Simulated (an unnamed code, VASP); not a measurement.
# One calculation of InGa2N3, two programs

File INCAR:

```
SYSTEM = InGa2N3
ALGO = Normal
EDIFF = 1E-7
ENCUT = 520
GGA = PS
ISIF = 2
ISMEAR = 0
KPAR = 4
LASPH = .True.
LCHARG = .True.
LREAL = .False.
LVHAR = .True.
LWAVE = .False.
NBANDS = 66
NELM = 100
PREC = Accurate
SIGMA = 0.05
```

The input KPOINTS:

```
k-points
0
Gamma
  6 6 6
  0 0 0
```

Contents of POSCAR:

```
InGa2N3
1.0
    5.0194106885     -2.6329830928     -0.0344933438
    5.2154041781      2.9727811599     -0.0786539398
   -0.0609435102     -0.0412379928      5.2062302734
In Ga N
2 4 6
Direct
    0.3284960749      0.6702688614      0.9924822431
    0.6741638993      0.3254679178      0.4905295306
    0.0016884977      0.3360562108      0.9920615128
    0.6637266726      0.9942544466      0.9918330466
    0.9877869809      0.6688119199      0.4895602523
    0.3339526121      0.0111808648      0.4959834310
    0.0295159551      0.3370116895      0.3557136709
    0.6685593470      0.9736996200      0.3605360796
    0.9723433197      0.6645111726      0.8627801981
    0.3401222988      0.0253509985      0.8521246266
    0.3084670860      0.6905319742      0.3931324037
    0.6911772560      0.3028543238      0.8992650044
```

Input for the unnamed code:

```yaml
crystal:
  lattice:
    - [5.0194106885, -2.6329830928, -0.0344933438]
    - [5.2154041781, 2.9727811599, -0.0786539398]
    - [-0.0609435102, -0.0412379928, 5.2062302734]
  atoms:
    - { symbol: In, position: [0.3284960749, 0.6702688614, 0.9924822431] }
    - { symbol: In, position: [0.6741638993, 0.3254679178, 0.4905295306] }
    - { symbol: Ga, position: [0.0016884977, 0.3360562108, 0.9920615128] }
    - { symbol: Ga, position: [0.6637266726, 0.9942544466, 0.9918330466] }
    - { symbol: Ga, position: [0.9877869809, 0.6688119199, 0.4895602523] }
    - { symbol: Ga, position: [0.3339526121, 0.0111808648, 0.495983431] }
    - { symbol: "N", position: [0.0295159551, 0.3370116895, 0.3557136709] }
    - { symbol: "N", position: [0.668559347, 0.97369962, 0.3605360796] }
    - { symbol: "N", position: [0.9723433197, 0.6645111726, 0.8627801981] }
    - { symbol: "N", position: [0.3401222988, 0.0253509985, 0.8521246266] }
    - { symbol: "N", position: [0.308467086, 0.6905319742, 0.3931324037] }
    - { symbol: "N", position: [0.691177256, 0.3028543238, 0.8992650044] }
basis:
  ecutwfc: 420
kpoints:
  mp_grid: { grid: [6, 6, 6] }
hamiltonian:
  xc: pbesol
scf:
  occupations: { method: gaussian, width: 0.05 }
output:
  forces: true
  stress: true
  eigenvalues: true
```

Change from the starting cell: all atoms moved at random, sigma 0.02 Å a component, cell strained at random, sigma 0.03.

Alike in both runs: task single point; functional PBEsol; k mesh 6 × 6 × 6; occupations gaussian, width 0.05 eV; no spin polarisation.

```csv
,VASP,unnamed code
version,VASP 6.6.1,unnamed code
potentials or method,"VASP PAW PBE potentials, release 64 (In_d, Ga_d, N)","scalar-relativistic, plane waves, PAW"
plane-wave cutoff (eV),520,420
valence electrons in the cell,108,108
```

|  | VASP | unnamed code | unnamed code less VASP |
| --- | --- | --- | --- |
| gap on the k mesh at the Fermi level (eV) | 0.84 | 0.84 | -0.006 |
| least direct gap on the mesh (eV) | 0.84 | 0.84 | -0.006 |
| pressure (GPa) | 3.2 | 3.3 | +0.07 |
| traceless stress, the component that is largest in VASP (GPa) | -10.18 | -10.16 | +0.024 |
| rms of the force components (eV/Å) | 0.552 | 0.557 | +0.0047 |

VASP's potentials were made for PBE, not for PBEsol. Atom by atom the forces differ by 0.013 eV/Å (rms over components). With one functional, cell and mesh, what is left measures potentials, basis and numerics.

Cost of the runs:

- unnamed code: 54 s of wall time on 2 threads of an Arm Neoverse V2, started by `dft run input.yaml --threads 2 --pin off --max-ram 5120MiB --backend cpu --events-out ev --progress --plain --runs-dir out`.

Each run was timed once on a shared host, so it is rough. A run may also have computed things that aren't shown. The unnamed code was a development build. These times show the scale of the cost.
